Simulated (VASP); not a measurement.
Input of a VASP 6.6.1 run:

File INCAR:

```
ALGO     = Normal         # electronic algorithm
EDIFF    = 1E-6           # SCF threshold, eV
ENCUT    = 600            # plane-wave cutoff, eV
GGA      = PS             # functional
GGA_COMPAT= F            
ISIF     = 2              # what is computed and relaxed
ISMEAR   = 0              # smearing method
LASPH    = T              # aspherical terms in the spheres
LCHARG   = F              # write CHGCAR
LREAL    = F              # projectors in reciprocal space
LWAVE    = F              # write WAVECAR
NBANDS   = 11             # bands
NELM     = 120            # most SCF steps
PREC     = Accurate       # precision mode
SIGMA    = 0.01           # smearing width, eV
```

KPOINTS

```
k-points
0
Gamma
  10 10 10
```

Contents of POSCAR:

```
AlN
1.0
    0.0000000000      2.1817086678      2.1817086678
    2.1817086678      0.0000000000      2.1817086678
    2.1817086678      2.1817086678      0.0000000000
Al N
1 1
Direct
    0.0000000000      0.0000000000      0.0000000000
    0.7500000000      0.7500000000      0.7500000000
```

Potentials or basis: VASP PAW PBE potentials, release 64 (Al, N).

The run is started by

```sh
$ cat potpaw_PBE.64/Al/POTCAR potpaw_PBE.64/N/POTCAR > POTCAR
$ mpirun -np 1 vasp_std > vasp.out
```

(1) Estimate the pressure.

(2) Predict the band gap on the k mesh.

Results:

(1) 1.9 GPa.

(2) 3.19 eV (least direct gap 4.16 eV).

Caveat: the PAW data sets were made with another functional, which shifts forces and pressure a little.

The PBEsol single point behind this (2 atoms in its input) took 16 s of wall time on one MPI rank of Intel Xeon 8259CL. The host was shared with other jobs.
